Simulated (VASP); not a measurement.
# MnS (Fm-3m) in VASP: notebook, part 2 of 2

VASP 6.6.1. The steps go on from the part before.

## Step 4: Single point, r2SCAN, collinear spin, ferromagnetic start

This run uses another cell than the first one, of 18.37 Å³/atom.

File POSCAR:

```
MnS
1.0
    0.0000000000      2.6387736672      2.6387736672
    2.6387736672      0.0000000000      2.6387736672
    2.6387736672      2.6387736672      0.0000000000
Mn S
1 1
Direct
    0.0000000000      0.0000000000      0.0000000000
    0.5000000000      0.5000000000      0.5000000000
```

File INCAR.step1:

```
PREC     = Accurate       # precision mode
ENCUT    = 520            # plane-wave cutoff, eV
ISMEAR   = -1             # smearing method
SIGMA    = 0.05           # smearing width, eV
LREAL    = False          # projectors in reciprocal space
LASPH    = True           # aspherical terms in the spheres
NELM     = 150            # most SCF steps
ISPIN    = 2              # spin polarisation
MAGMOM   = 4 0            # initial moments
LMAXMIX  = 4              # l up to which the mixer works
NBANDS   = 20             # bands
GGA      = PE             # functional
ALGO     = Normal         # electronic algorithm
EDIFF    = 1E-4           # SCF threshold, eV
LWAVE    = True           # write WAVECAR
LCHARG   = False          # write CHGCAR
```

File INCAR.step2:

```
PREC     = Accurate       # precision mode
ENCUT    = 520            # plane-wave cutoff, eV
EDIFF    = 1E-6           # SCF threshold, eV
ISMEAR   = -1             # smearing method
SIGMA    = 0.05           # smearing width, eV
LREAL    = False          # projectors in reciprocal space
LASPH    = True           # aspherical terms in the spheres
NELM     = 150            # most SCF steps
ALGO     = Normal         # electronic algorithm
ISIF     = 2              # what is computed and relaxed
LWAVE    = False          # write WAVECAR
LCHARG   = True           # write CHGCAR
ISPIN    = 2              # spin polarisation
MAGMOM   = 4 0            # initial moments
LORBIT   = 11             # projections on sites
LMAXMIX  = 4              # l up to which the mixer works
METAGGA  = R2SCAN         # meta-GGA
LMIXTAU  = True         
LELF     = True           # ELF
LVHAR    = True         
NBANDS   = 20             # bands
ISTART   = 1
```

File KPOINTS:

```
regular mesh
0
Gamma
  9 9 9
```

Potentials or basis: VASP PAW PBE potentials, release 64 (Mn_pv, S).

Run with:

```bash
$ cat potpaw_PBE.64/Mn_pv/POTCAR potpaw_PBE.64/S/POTCAR > POTCAR
$ cp INCAR.step1 INCAR
$ mpirun -np 1 vasp_std > vasp.out
$ cp INCAR.step2 INCAR
$ mpirun -np 1 vasp_std > vasp.out
```

OUTCAR:

```text
PREC = Accurate
   ENCUT = 520
   EDIFF = 1E-6
   ISMEAR = -1
   LREAL = False
   LASPH = True
   NELM = 150
   ISIF = 2
   ISPIN = 2
   LORBIT = 11
   METAGGA = R2SCAN
   ISTART = 1

 ion  position               nearest neighbor table
   1  0.000  0.000  0.000-   2 2.64   2 2.64   2 2.64   2 2.64   2 2.64   2 2.64
   2  0.500  0.500  0.500-   1 2.64   1 2.64   1 2.64   1 2.64   1 2.64   1 2.64

  LATTYP: Found a face centered cubic cell.
 ALAT       =     5.2775473344

  Lattice vectors:

 A1 = (   0.0000000000,   2.6387736672,   2.6387736672)
 A2 = (   2.6387736672,   0.0000000000,   2.6387736672)
 A3 = (   2.6387736672,   2.6387736672,   0.0000000000)

Analysis of symmetry for initial positions (statically):
=====================================================================
 Subroutine PRICEL returns:
 Original cell was already a primitive cell.

 Routine SETGRP: Setting up the symmetry group for a
 face centered cubic supercell.

 Subroutine GETGRP returns: Found 48 space group operations
 (whereof 48 operations were pure point group operations)
 out of a pool of 48 trial point group operations.

The static configuration has the point symmetry O_h .

Analysis of symmetry for dynamics (positions and initial velocities):
=====================================================================
 Subroutine PRICEL returns:
 Original cell was already a primitive cell.

 Routine SETGRP: Setting up the symmetry group for a
 face centered cubic supercell.

 Subroutine GETGRP returns: Found 48 space group operations
 (whereof 48 operations were pure point group operations)
 out of a pool of 48 trial point group operations.

The dynamic configuration has the point symmetry O_h .

Analysis of structural, dynamic, and magnetic symmetry:
=====================================================================
 Subroutine PRICEL returns:
 Original cell was already a primitive cell.

 Routine SETGRP: Setting up the symmetry group for a
 face centered cubic supercell.

 Subroutine GETGRP returns: Found 48 space group operations
 (whereof 48 operations were pure point group operations)
 out of a pool of 48 trial point group operations.

The overall configuration has the point symmetry O_h .

 Subroutine INISYM returns: Found 48 space group operations
 (whereof 48 operations are pure point group operations),
 and found     1 'primitive' translations

----------------------------------------------------------------------------------------

                                     Primitive cell

  volume of cell :      36.7482

  direct lattice vectors                    reciprocal lattice vectors
     0.000000000  2.638773667  2.638773667    -0.189481958  0.189481958  0.189481958
     2.638773667  0.000000000  2.638773667     0.189481958 -0.189481958  0.189481958
     2.638773667  2.638773667  0.000000000     0.189481958  0.189481958 -0.189481958

  length of vectors
     3.731789508  3.731789508  3.731789508     0.328192378  0.328192378  0.328192378

  position of ions in fractional coordinates (direct lattice)
     0.000000000  0.000000000  0.000000000
     0.500000000  0.500000000  0.500000000

  ion indices of the primitive-cell ions
[... 65 lines left out ...]
 SYSTEM =  unknown system
   PREC   = accura    normal or accurate (medium, high low for compatibility)
   ISTART =      1    job   : 0-new  1-cont  2-samecut
   ICHARG =      0    charge: 1-file 2-atom 10-const
   ISPIN  =      2    spin polarized calculation?
   LNONCOLLINEAR =      F non collinear calculations
   LSORBIT =      F    spin-orbit coupling
   LASPH  =      T    aspherical Exc in radial PAW
   ENCUT  =  520.0 eV  38.22 Ry    6.18 a.u.   6.94  6.94  6.94*2*pi/ulx,y,z
   NELM   =    150;   NELMIN=  2; NELMDL=  0     # of ELM steps
   EDIFF  = 0.1E-05   stopping-criterion for ELM
   LREAL  =      F    real-space projection
   EDIFFG = 0.1E-04   stopping-criterion for IOM
   NSW    =      0    number of steps for IOM
   IBRION =     -1    ionic relax: 0-MD 1-quasi-New 2-CG
   NFREE  =      0    steps in history (QN), initial steepest desc. (CG)
   ISIF   =      2    stress and relaxation
   ISYM   =      2    0-nonsym 1-usesym 2-fastsym
   POTIM  = 0.5000    time-step for ionic-motion
   TEBEG  =    0.0;   TEEND  =   0.0 temperature during run
   PSTRESS=    0.0 pullay stress
   NELECT =      19.0000    total number of electrons
   NUPDOWN=      -1.0000    fix difference up-down
   EMIN   =  10.00;   EMAX   =-10.00  energy-range for DOS
   EFERMI =   0.00;   METHOD = LEGACY
   ISMEAR =    -1;   SIGMA  =   0.05  broadening in eV -4-tet -1-fermi 0-gaus
   EFERMI_NEDOS =   21; number of points for ismear=-14 and -15
   IALGO  =     38    algorithm
   IMIX   =      4    mixing-type and parameters
     AMIX     =   0.40;   BMIX     =  1.00
     AMIX_MAG =   1.60;   BMIX_MAG =  1.00
  volume/ion in A,a.u.               =      18.37       123.99
  Fermi-wavevector in a.u.,A,eV,Ry     =   1.313955  2.483015 23.490163  1.726478
  Thomas-Fermi vector in A             =   2.444242
   LORBIT       =     11    0 simple, 1 ext, 2 COOP (PROOUT), +10 PAW based schemes
   METAGGA = R2SCAN    functional components
   LHFCALC =     F    Hartree Fock is set to
   AEXX    =    0.0000 exact exchange contribution
   IVDW    =     0    specifies the selected vdW correction
   LEPSILON=     F    determine dielectric tensor
   LRPA    =     F    only Hartree local field effects (RPA)
 spin polarized calculation
  energy-cutoff  :      520.00
  volume of cell :       36.75
 maximum number of plane-waves:      1002
   NGX = 13   NGY = 13   NGZ = 13

 number of electron      18.9999996 magnetization       4.9944779

 Free energy of the ion-electron system (eV)
  ---------------------------------------------------
  ext. energy  EPLUGINS =         0.00000000
  ---------------------------------------------------
  free energy    TOTEN  =       -24.86703991 eV

  energy without entropy =      -24.86615183  energy(sigma->0) =      -24.86659587

 E-fermi :   6.2119     XC(G=0): -11.0080

 val. band max:        6.0586556726   @ k =   0.4444   0.0000   0.0000
 cond. band min:       6.2465143012   @ k =   0.4444   0.4444   0.0000
 fundamental gap:      0.1878586286
 Fermi energy:         6.2118962594

 spin component 1

 k-point     1 :       0.0000    0.0000    0.0000
  band No.  band energies     occupation
      1     -47.0995      1.00000
      2     -47.0995      1.00000
      3     -47.0994      1.00000
      4      -8.7600      1.00000
      5       2.1663      1.00000
      6       2.1663      1.00000
[... 541 lines left out ...]
     19      21.2413      0.00000
     20      21.2414      0.00000

 [... further k-points ...]

 spin component 2

 k-point     1 :       0.0000    0.0000    0.0000
  band No.  band energies     occupation
      1     -40.8066      1.00000
      2     -40.8066      1.00000
      3     -40.8066      1.00000
      4      -8.4227      1.00000
      5       4.5297      1.00000
      6       4.5297      1.00000
[... 541 lines left out ...]
     19      21.9382      0.00000
     20      21.9383      0.00000

 [... further k-points ...]

------------------------ aborting loop because EDIFF is reached ----------------------------------------

  FORCE on cell =-STRESS in cart. coord.  units (eV):
  Direction    XX          YY          ZZ          XY          YZ          ZX
  --------------------------------------------------------------------------------------
  -------------------------------------------------------------------------------------
  Total       -0.5875577     -0.5875577     -0.5875577     -0.0000000     -0.0000000      0.0000000
  in kB      -25.6167872    -25.6167872    -25.6167872     -0.0000000     -0.0000000      0.0000000
  external PRESSURE =     -25.6167872 kB  Pullay stress =       0.0000000 kB

 VOLUME and BASIS-vectors are now :
 -----------------------------------------------------------------------------
  energy-cutoff  :      520.00
  volume of cell :       36.75
      direct lattice vectors                 reciprocal lattice vectors
     0.000000000  2.638773667  2.638773667    -0.189481958  0.189481958  0.189481958
     2.638773667  0.000000000  2.638773667     0.189481958 -0.189481958  0.189481958
     2.638773667  2.638773667  0.000000000     0.189481958  0.189481958 -0.189481958

 POSITION                                       TOTAL-FORCE (eV/Angst)
 -----------------------------------------------------------------------------------
      0.00000      0.00000      0.00000        -0.000000      0.000000      0.000000
      2.63877      2.63877      2.63877         0.000000     -0.000000     -0.000000
 -----------------------------------------------------------------------------------
    total drift:                               -0.000000      0.000000      0.000000

  FREE ENERGIE OF THE ION-ELECTRON SYSTEM (eV)
  ---------------------------------------------------
  free  energy   TOTEN  =       -24.8670399138 eV

  energy  without entropy=      -24.8661518299  energy(sigma->0) =      -24.86659587

 total charge

# of ion       s       p       d       tot
------------------------------------------
    1        0.211   6.148   4.885  11.245
    2        1.310   2.464   0.000   3.774
--------------------------------------------------
tot          1.521   8.613   4.885  15.019

 magnetization (x)

# of ion       s       p       d       tot
------------------------------------------
    1        0.050   0.035   4.433   4.518
    2        0.028   0.102   0.000   0.130
--------------------------------------------------
tot          0.078   0.137   4.433   4.648
```

Run time: 3.8 min. Hardware: 1 thread of Oxide Virtual Turin-like, shared host; peak memory 0.17 GiB.

Results:

```yaml
Free_energy: -24.8670 eV
Pressure: -2.6 GPa
Band_gap_on_the_k_mesh: 0.19 eV (least direct gap 2.02 eV)
Net_moment: 4.99 μB per cell
Site_moments: Mn +4.52; S +0.13 μB
Valence_electrons_inside_the_program's_atomic_spheres: Mn 11.24; S 3.77
```

Levels at points of the mesh, in eV from the valence-band top:
Spin up:
```csv
k point,band 9,band 10,band 11,band 12,band 13,band 14,band 15,band 16
"(0.00, 0.00, 0.00)",-3.82,-1.84,-1.84,-1.84,1.96,8.90,8.90,8.90
```
Spin down:
| k point | band 5 | band 6 | band 7 | band 8 | band 9 | band 10 |
| --- | --- | --- | --- | --- | --- | --- |
| (0.00, 0.00, 0.00) | -1.53 | -1.53 | -1.53 | 1.35 | 1.35 | 1.35 |

Caveat: the PAW data sets were made with another functional, which shifts forces and pressure a little; an odd mesh through Γ misses points on the zone boundary, where band edges can lie; a cell with one magnetic atom can't hold antiferromagnetic order, which such compounds often take.

## Step 5: Summary

| cell | gap on the mesh (eV) | pressure (GPa) | moment (μB) |
| --- | --- | --- | --- |
| a = 3.683 Å, angles 60.0°, 2 atoms | none | 0.4 | 4.98 |
| a = 3.708 Å, angles 60.0°, 2 atoms | 0.05 | -1.1 | 4.99 |
| a = 3.732 Å, angles 60.0°, 2 atoms | 0.19 | -2.6 | 4.99 |

Alike in all rows: task single point; level r2SCAN; potentials or basis VASP PAW PBE potentials, release 64 (Mn_pv, S); spin collinear, ferromagnetic start; k mesh 9 × 9 × 9; cutoff (eV) 520; smearing fermi-dirac 0.05 eV.

Caveats: the PAW data sets were made with another functional, which shifts forces and pressure a little; a cell with one magnetic atom can't hold antiferromagnetic order, which such compounds often take; an odd mesh through Γ misses points on the zone boundary, where band edges can lie (at least some runs); semilocal functionals often make such compounds metallic where correlation or magnetic order opens a gap, which also shifts bond lengths (at least some runs); the smearing spreads over this small gap (at least some runs).

Total energies depend on the potentials used, so only differences within one code and one set of settings carry meaning.

The gap in the log of VASP goes by the Fermi energy; the results here count the filled bands.